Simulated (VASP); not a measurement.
# MoSeS in VASP: single point with LDA

Aim: the single point of MoSeS with LDA.

All numbers are computed with VASP 6.6.1; they aren't measurements. Logs are shortened: lines on timing, memory, paths and dates and some standing lists are left out, and cuts for length are marked.

### Step 1. The cell of the first run

The cell holds a slab with vacuum, 3 atoms: a = 3.181 Å, b = 3.181 Å, c = 24.828 Å, α = 90.00°, β = 90.00°, γ = 120.00°.

### Step 2. Single point, LDA

Input file INCAR:

```
SYSTEM = MoSeS
PREC = Accurate
ENCUT = 400
EDIFF = 1E-6
ISMEAR = 0
SIGMA = 0.04
LREAL = .FALSE.
LASPH = .TRUE.
NELM = 120
ALGO = Normal
ISIF = 2
LWAVE = .FALSE.
LCHARG = .TRUE.
LDIPOL = .TRUE.
IDIPOL = 3
DIPOL = 0.5 0.5 0.643
LELF = .TRUE.
LVHAR = .TRUE.
LVACPOTAV = .TRUE.
NBANDS = 20
GGA_COMPAT = .FALSE.
NELMDL = -8
```

Input file KPOINTS:

```
regular mesh
0
G
  12 12 1
  0 0 0
```

Input file POSCAR:

```
MoSeS
1.0
    3.1813145224      0.0000000000      0.0000000000
   -1.5906572612      2.7550991938      0.0000000000
    0.0000000000      0.0000000000     24.8279726348
S Mo Se
1 1 1
Direct
    0.6666666667      0.3333333333      0.5778759986
    0.0000000000      1.0000000000      0.6407944670
    0.6666666667      0.3333333333      0.7090057056
```

Potentials or basis: VASP PAW LDA potentials, release 64 (S, Mo_sv, Se).

Run with:

```
$ cat potpaw_LDA.64/S/POTCAR potpaw_LDA.64/Mo_sv/POTCAR potpaw_LDA.64/Se/POTCAR > POTCAR
$ mpirun -np 1 vasp_std > vasp.out
```

OUTCAR:

```text
SYSTEM = MoSeS
   PREC = Accurate
   ENCUT = 400
   EDIFF = 1E-6
   ISMEAR = 0
   LREAL = .FALSE.
   LASPH = .TRUE.
   NELM = 120
   ISIF = 2
   NELMDL = -8

 ion  position               nearest neighbor table
   1  0.667  0.333  0.578-   2 2.41   2 2.41   2 2.41
   2  0.000  0.000  0.641-   1 2.41   1 2.41   1 2.41   3 2.50   3 2.50   3 2.50
   3  0.667  0.333  0.709-   2 2.50   2 2.50   2 2.50

  LATTYP: Found a hexagonal cell.
 ALAT       =     3.1813145224
 C/A-ratio  =     7.8043124815

  Lattice vectors:

 A1 = (   3.1813145224,   0.0000000000,   0.0000000000)
 A2 = (  -1.5906572612,   2.7550991938,   0.0000000000)
 A3 = (   0.0000000000,   0.0000000000,  24.8279726348)

Analysis of symmetry for initial positions (statically):
=====================================================================
 Subroutine PRICEL returns:
 Original cell was already a primitive cell.

 Routine SETGRP: Setting up the symmetry group for a
 hexagonal supercell.

 Subroutine GETGRP returns: Found  6 space group operations
 (whereof  6 operations were pure point group operations)
 out of a pool of 24 trial point group operations.

The static configuration has the point symmetry C_3v.

Analysis of symmetry for dynamics (positions and initial velocities):
=====================================================================
 Subroutine PRICEL returns:
 Original cell was already a primitive cell.

 Routine SETGRP: Setting up the symmetry group for a
 hexagonal supercell.

 Subroutine GETGRP returns: Found  6 space group operations
 (whereof  6 operations were pure point group operations)
 out of a pool of 24 trial point group operations.

The dynamic configuration has the point symmetry C_3v.

 Subroutine INISYM returns: Found  6 space group operations
 (whereof  6 operations are pure point group operations),
 and found     1 'primitive' translations

----------------------------------------------------------------------------------------

                                     Primitive cell

  volume of cell :     217.6131

  direct lattice vectors                    reciprocal lattice vectors
     3.181314522  0.000000000  0.000000000     0.314335471  0.181481669  0.000000000
    -1.590657261  2.755099194  0.000000000     0.000000000  0.362963338  0.000000000
     0.000000000  0.000000000 24.827972635     0.000000000  0.000000000  0.040277151

  length of vectors
     3.181314522  3.181314522 24.827972635     0.362963338  0.362963338  0.040277151

  position of ions in fractional coordinates (direct lattice)
     0.666666667  0.333333333  0.577875999
     0.000000000  0.000000000  0.640794467
     0.666666667  0.333333333  0.709005706

  ion indices of the primitive-cell ions
   primitive index   ion index
                 1           1
                 2           2
                 3           3

----------------------------------------------------------------------------------------

 KPOINTS: regular mesh

Automatic generation of k-mesh.
 Grid dimensions read from file:
 generate k-points for:   12   12    1

 Generating k-lattice:

  Cartesian coordinates                     Fractional coordinates (reciprocal lattice)
     0.026194623  0.015123472  0.000000000     0.083333333  0.000000000  0.000000000
     0.000000000  0.030246945  0.000000000     0.000000000  0.083333333  0.000000000
     0.000000000  0.000000000  0.040277151     0.000000000  0.000000000  1.000000000

  Length of vectors
     0.030246945  0.030246945  0.040277151

  Shift w.r.t. Gamma in fractional coordinates (k-lattice)
     0.000000000  0.000000000  0.000000000

 Subroutine IBZKPT returns following result:
 ===========================================

 Found     19 irreducible k-points:

 Following reciprocal coordinates:
            Coordinates               Weight
  0.000000  0.000000  0.000000      1.000000
  0.083333  0.000000  0.000000      6.000000
  0.166667 -0.000000  0.000000      6.000000
  0.250000 -0.000000  0.000000      6.000000
  0.333333  0.000000  0.000000      6.000000
  0.416667 -0.000000  0.000000      6.000000
[... 11 lines left out ...]
  0.333333  0.250000  0.000000     12.000000
  0.333333  0.333333  0.000000      2.000000
   k-points           NKPTS =     19   k-points in BZ     NKDIM =     19   number of bands    NBANDS=     20
   number of dos      NEDOS =    301   number of ions     NIONS =      3
   total plane-waves  NPLWV =  93312
   dimension x,y,z NGX =    24 NGY =   24 NGZ =  162
   dimension x,y,z NGXF=    48 NGYF=   48 NGZF=  324
   ions per type =               1   1   1
   NGX,Y,Z   is equivalent  to a cutoff of  12.54, 12.54, 10.85 a.u.
   NGXF,Y,Z  is equivalent  to a cutoff of  25.08, 25.08, 21.69 a.u.
 SYSTEM =  MoSeS
   PREC   = accura    normal or accurate (medium, high low for compatibility)
   ISTART =      0    job   : 0-new  1-cont  2-samecut
   ICHARG =      2    charge: 1-file 2-atom 10-const
   ISPIN  =      1    spin polarized calculation?
   LNONCOLLINEAR =      F non collinear calculations
   LSORBIT =      F    spin-orbit coupling
   LASPH  =      T    aspherical Exc in radial PAW
   ENCUT  =  400.0 eV  29.40 Ry    5.42 a.u.   5.19  5.19 40.49*2*pi/ulx,y,z
   NELM   =    120;   NELMIN=  2; NELMDL= -8     # of ELM steps
   EDIFF  = 0.1E-05   stopping-criterion for ELM
   LREAL  =      F    real-space projection
   EDIFFG = 0.1E-04   stopping-criterion for IOM
   NSW    =      0    number of steps for IOM
   IBRION =     -1    ionic relax: 0-MD 1-quasi-New 2-CG
   NFREE  =      0    steps in history (QN), initial steepest desc. (CG)
   ISIF   =      2    stress and relaxation
   ISYM   =      2    0-nonsym 1-usesym 2-fastsym
   POTIM  = 0.5000    time-step for ionic-motion
   TEBEG  =    0.0;   TEEND  =   0.0 temperature during run
   PSTRESS=    0.0 pullay stress
   NELECT =      26.0000    total number of electrons
   NUPDOWN=      -1.0000    fix difference up-down
   EMIN   =  10.00;   EMAX   =-10.00  energy-range for DOS
   EFERMI =   0.00;   METHOD = LEGACY
   ISMEAR =     0;   SIGMA  =   0.04  broadening in eV -4-tet -1-fermi 0-gaus
   EFERMI_NEDOS =   21; number of points for ismear=-14 and -15
   IALGO  =     38    algorithm
   IMIX   =      4    mixing-type and parameters
     AMIX     =   0.40;   BMIX     =  1.00
     AMIX_MAG =   1.60;   BMIX_MAG =  1.00
  volume/ion in A,a.u.               =      72.54       489.51
  Fermi-wavevector in a.u.,A,eV,Ry     =   0.806314  1.523713  8.845724  0.650142
  Thomas-Fermi vector in A             =   1.914723
   LORBIT       =      0    0 simple, 1 ext, 2 COOP (PROOUT), +10 PAW based schemes
   GGA     = CA    functional components
   LHFCALC =     F    Hartree Fock is set to
   AEXX    =    0.0000 exact exchange contribution
   IVDW    =     0    specifies the selected vdW correction
   LEPSILON=     F    determine dielectric tensor
   LRPA    =     F    only Hartree local field effects (RPA)
 non-spin polarized calculation
 Gauss-broadening in eV      SIGMA  =   0.04
  energy-cutoff  :      400.00
  volume of cell :      217.61
 maximum number of plane-waves:      3985
 NGX is ok and might be reduce to    24
   NGX = 11   NGY = 11   NGZ = 81

 dipolmoment           0.000000      0.000000      0.000020 electrons x Angstroem

 number of electron      25.9999999 magnetization

 dipolmoment           0.000000      0.000000     -0.032438 electrons x Angstroem

 Free energy of the ion-electron system (eV)
  ---------------------------------------------------
  ext. energy  EPLUGINS =         0.00000000
  ---------------------------------------------------
  free energy    TOTEN  =       -23.39710004 eV

  energy without entropy =      -23.39710004  energy(sigma->0) =      -23.39710004

 E-fermi :  -2.3471     XC(G=0):  -3.2781

 val. band max:       -2.6490210364   @ k =   0.3333   0.3333   0.0000
 cond. band min:      -0.9624083846   @ k =   0.1667   0.1667   0.0000
 fundamental gap:      1.6866126517
 Fermi energy:        -2.3471099616

 k-point     1 :       0.0000    0.0000    0.0000
  band No.  band energies     occupation
      1     -63.0559      2.00000
      2     -37.4503      2.00000
      3     -37.1728      2.00000
      4     -37.1728      2.00000
      5     -17.0657      2.00000
      6     -15.6651      2.00000
[... 12 lines left out ...]
     19       3.0574      0.00000
     20       3.1975      0.00000

 k-point     2 :       0.0833    0.0000    0.0000
  band No.  band energies     occupation
      1     -63.0533      2.00000
      2     -37.4450      2.00000
      3     -37.1988      2.00000
      4     -37.1787      2.00000
      5     -16.9599      2.00000
      6     -15.6102      2.00000
[... 12 lines left out ...]
     19       3.2262      0.00000
     20       3.3523      0.00000

 k-point     3 :       0.1667   -0.0000    0.0000
  band No.  band energies     occupation
      1     -63.0462      2.00000
      2     -37.4305      2.00000
      3     -37.2698      2.00000
      4     -37.1948      2.00000
      5     -16.6571      2.00000
      6     -15.4532      2.00000
[... 12 lines left out ...]
     19       3.6296      0.00000
     20       3.7715      0.00000

 k-point     4 :       0.2500   -0.0000    0.0000
  band No.  band energies     occupation
      1     -63.0364      2.00000
      2     -37.4107      2.00000
      3     -37.3656      2.00000
      4     -37.2170      2.00000
      5     -16.2035      2.00000
      6     -15.2189      2.00000
[... 314 lines left out ...]
 k-point    18 :       0.3333    0.2500    0.0000
  band No.  band energies     occupation
      1     -63.0132      2.00000
      2     -37.4873      2.00000
      3     -37.3713      2.00000
      4     -37.3636      2.00000
      5     -14.8843      2.00000
      6     -14.4714      2.00000
[... 12 lines left out ...]
     19       5.2885      0.00000
     20       6.3218      0.00000

 k-point    19 :       0.3333    0.3333    0.0000
  band No.  band energies     occupation
      1     -63.0119      2.00000
      2     -37.4581      2.00000
      3     -37.4161      2.00000
      4     -37.3610      2.00000
      5     -14.8028      2.00000
      6     -14.4113      2.00000
[... 12 lines left out ...]
     19       4.4532      0.00000
     20       6.6609      0.00000

------------------------ aborting loop because EDIFF is reached ----------------------------------------

  FORCE on cell =-STRESS in cart. coord.  units (eV):
  Direction    XX          YY          ZZ          XY          YZ          ZX
  --------------------------------------------------------------------------------------
  -------------------------------------------------------------------------------------
  Total       -0.4293022     -0.4293022     -1.2768008      0.0000000      0.0000000      0.0000000
  in kB       -3.1607385     -3.1607385     -9.4004494      0.0000000      0.0000000      0.0000000
  external PRESSURE =      -5.2406421 kB  Pullay stress =       0.0000000 kB

 VOLUME and BASIS-vectors are now :
 -----------------------------------------------------------------------------
  energy-cutoff  :      400.00
  volume of cell :      217.61
      direct lattice vectors                 reciprocal lattice vectors
     3.181314522  0.000000000  0.000000000     0.314335471  0.181481669  0.000000000
    -1.590657261  2.755099194  0.000000000     0.000000000  0.362963338  0.000000000
     0.000000000  0.000000000 24.827972635     0.000000000  0.000000000  0.040277151

 POSITION                                       TOTAL-FORCE (eV/Angst)
 -----------------------------------------------------------------------------------
      1.59066      0.91837     14.34749        -0.000000     -0.000000      0.703759
      0.00000      0.00000     15.90963         0.000000      0.000000     -0.654484
      1.59066      0.91837     17.60317        -0.000000      0.000000     -0.049275
 -----------------------------------------------------------------------------------
    total drift:                                0.000000      0.000000     -0.000325

  FREE ENERGIE OF THE ION-ELECTRON SYSTEM (eV)
  ---------------------------------------------------
  free  energy   TOTEN  =       -23.3971000366 eV

  energy  without entropy=      -23.3971000366  energy(sigma->0) =      -23.39710004

 vacuum level on the upper side and lower side of the slab         2.854         3.523
```

It took 81 s on 1 thread of Intel Xeon Platinum 8375C at 2.90GHz (Ice Lake), shared host; peak memory 0.26 GiB.

Results:

| Quantity | Value |
| --- | --- |
| Free energy | -23.3971 eV |
| Largest force | 0.704 eV/Å |
| Band gap on the k mesh | 1.69 eV (least direct gap 1.79 eV) |

Forces on the atoms (eV/Å):
```
S    0.000  0.000  0.704
Mo   0.000  0.000 -0.654
Se   0.000  0.000 -0.049
```

Levels at points of the mesh, in eV from the valence-band top:
```tsv
k point	band 11	band 12	band 13	band 14	band 15	band 16
(0.00, 0.00, 0.00)	-1.12	-1.12	-0.26	2.91	2.91	3.37
(0.50, 0.00, 0.00)	-2.00	-0.67	-0.60	2.30	2.66	3.76
```
